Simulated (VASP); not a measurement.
Input of a VASP 6.6.1 run:

File INCAR:

```
SYSTEM = Nd3Si2I
ALGO = Normal
EDIFF = 1E-7
EDIFFG = -0.08
ENCUT = 500
GGA = PE
GGA_COMPAT = .FALSE.
IBRION = 2
ISIF = 3
ISMEAR = 0
LASPH = .TRUE.
LCHARG = .FALSE.
LMAXMIX = 6
LREAL = .FALSE.
LWAVE = .FALSE.
NELM = 200
NELMIN = 4
NSW = 36
PREC = Accurate
SIGMA = 0.15
```

File KPOINTS:

```
k-points
0
G
  3 3 2
  0 0 0
```

Contents of POSCAR:

```
Nd3Si2I
1.0
    4.1609579900      0.0000000000      0.0000000000
    0.0000000000      4.1609579900      0.0000000000
    0.0000000000      0.0000000000      9.1839070900
Nd Si I
3 2 1
Direct
    0.5000000000      0.5000000000      0.0000000000
    0.0000000000      0.5000000000      0.3835000100
    0.5000000000      0.0000000000      0.6164999900
    0.0000000000      0.5000000000      0.7365000200
    0.5000000000      0.0000000000      0.2634999800
    0.0000000000      0.0000000000      0.0000000000
```

Potentials or basis: VASP PAW PBE potentials, release 64 (Nd_3, Si, I), 4f in core.

The run is started by

```bash
$ cat potpaw_PBE.64/Nd_3/POTCAR potpaw_PBE.64/Si/POTCAR potpaw_PBE.64/I/POTCAR > POTCAR
$ mpirun -np 1 vasp_std > vasp.out
```

**Question.** Estimate the relaxed cell.

**Answer.** a = 4.384 Å, b = 4.384 Å, c = 8.587 Å, α = 90.00°, β = 90.00°, γ = 90.00°.

**Question.** Estimate the band gap on the k mesh.

**Answer.** Zero (bands 24 and 25 overlap by 0.36 eV).

**Question.** What does it give for the space group after relaxing (to 0.1 Å)?

**Answer.** P-4m2 (No. 115).

**Question.** What does it give for the relaxed volume?

**Answer.** 27.50 Å³/atom.

Step by step:
```csv
step,energy change (eV),largest force (eV/Å),pressure (GPa),volume (Å³)
1,0.0000,1.2137,4.33,159.01
2,-0.6069,1.1162,-2.50,175.68
3,-0.6077,1.1096,-2.63,176.11
4,-0.8791,0.7193,-1.04,169.32
5,-0.9184,0.9107,0.22,165.26
6,-1.0689,0.5540,0.70,163.18
7,-1.1308,0.1399,1.48,160.91
8,-1.1368,0.1207,-1.25,168.45
9,-1.1513,0.0930,-0.07,164.94
10,-1.1525,0.0720,-0.04,165.00
```

Caveat: the k points lie up to 0.48 Å⁻¹ apart in the final cell; spin-orbit coupling is left out, which moves the levels of the heavy elements; the 4f electrons are frozen in the core, so they carry no moment and show no levels; the run has no spin polarisation; the relaxation stopped at a loose force limit of 0.08 eV/Å, so its end isn't a converged minimum. Spin polarisation is off, so any magnetic state and its effect on volume and gap are missing.

Time and hardware: the PBE cell relaxation behind this (6 atoms in its input) needed 2.3 min (wall time) on one MPI rank of Intel Xeon 6975P-C (Granite Rapids). The host was shared with other jobs.
